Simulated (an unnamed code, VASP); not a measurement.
# GaN in VASP and in the unnamed code

```
CELL_PARAMETERS angstrom
0.00000 2.24421 2.24421
2.24421 0.00000 2.24421
2.24421 2.24421 0.00000
ATOMIC_POSITIONS crystal
Ga 0.00000 0.00000 0.00000
N 0.75000 0.75000 0.75000
```

Alike in both runs: task single point; functional r2SCAN; dispersion rVV10; k mesh 10 × 10 × 10; occupations fermi-dirac, width 0.03 eV; no spin polarisation.

|  | VASP | unnamed code |
| --- | --- | --- |
| version | VASP 6.6.1 | unnamed code |
| potentials or method | VASP PAW PBE potentials, release 64 (Ga_d, N_h) | plane waves, PAW |
| plane-wave cutoff (eV) | 1460 | 500 |
| valence electrons in the cell | 18 | 18 |

|  | VASP | unnamed code | unnamed code less VASP |
| --- | --- | --- | --- |
| gap on the k mesh at the Fermi level (eV) | 2.17 | 2.17 | +0.008 |
| pressure (GPa) | 1.0 | 0.0 | -0.97 |

VASP's potentials were made for PBE, not for r2SCAN.

Cost of the runs:

|  | VASP | unnamed code |
| --- | --- | --- |
| wall time | not given | 1.5 s |
| run on | 1 core | 2 threads |
| processor | AMD EPYC 7R43 (Zen 3) | AMD EPYC 9R45 (Zen 5) |
| launch command | `mpirun -np 1 vasp_std > vasp.out` | `dft run input.yaml --threads 2 --pin off --max-ram 2211MiB --backend cpu --events-out ev --progress --plain --runs-dir out` |

Each run was timed once on a shared host, so it is rough. A time includes anything else that the run computed. The unnamed code was a development build.
